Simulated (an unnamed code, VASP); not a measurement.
## One calculation of AlRu, two programs

```
Al Ru
1.0
     3.03840    0.00000    0.00000
     0.00000    2.92685    0.00000
     0.00000    0.00000    2.98262
Al Ru
1 1
Direct
  0.00000 0.00000 0.00000
  0.50000 0.50000 0.50000
```

Change from the starting cell: strain +0.0187 x Voigt [1, -1, 0, 0, 0, 0], atoms carried along.

Alike in both runs: task single point; functional r2SCAN; k mesh 20 × 20 × 20; occupations gaussian, width 0.15 eV; no spin polarisation.

|  | VASP | unnamed code |
| --- | --- | --- |
| version | VASP 6.6.1 | unnamed code |
| potentials or method | VASP PAW PBE potentials, release 64 (Al, Ru_pv) | scalar-relativistic, plane waves, PAW |
| plane-wave cutoff (eV) | 520 | 500 |
| valence electrons in the cell | 17 | 19 |

The unnamed code gave:

- gap on the k mesh at the Fermi level (eV): none
- pressure (GPa): 0.2
- traceless stress, the component that is largest in VASP (GPa): 3.57

Task: Estimate VASP's values.

Result: gap on the k mesh at the Fermi level (eV): none; pressure (GPa): 0.3; traceless stress, the component that is largest in VASP (GPa): 3.58.

VASP's potentials were made for PBE, not for r2SCAN. A gap of «none» marks a metal or a gap that the smearing closes. VASP's potentials hold 17 valence electrons a cell and the unnamed code's 19, so a difference there can come from the potentials and not from the codes.

Cost of the runs:

- unnamed code: 55 s of wall time on 1 thread of an Intel Xeon at 2.7 GHz, started by `dft run input.yaml --threads 1 --pin off --max-ram 2560MiB --backend cpu --events-out ev --progress --plain --runs-dir out`.

Each run was timed once on a host shared with other jobs, which can slow it. A time includes anything else that the run computed. The unnamed code was a development build.
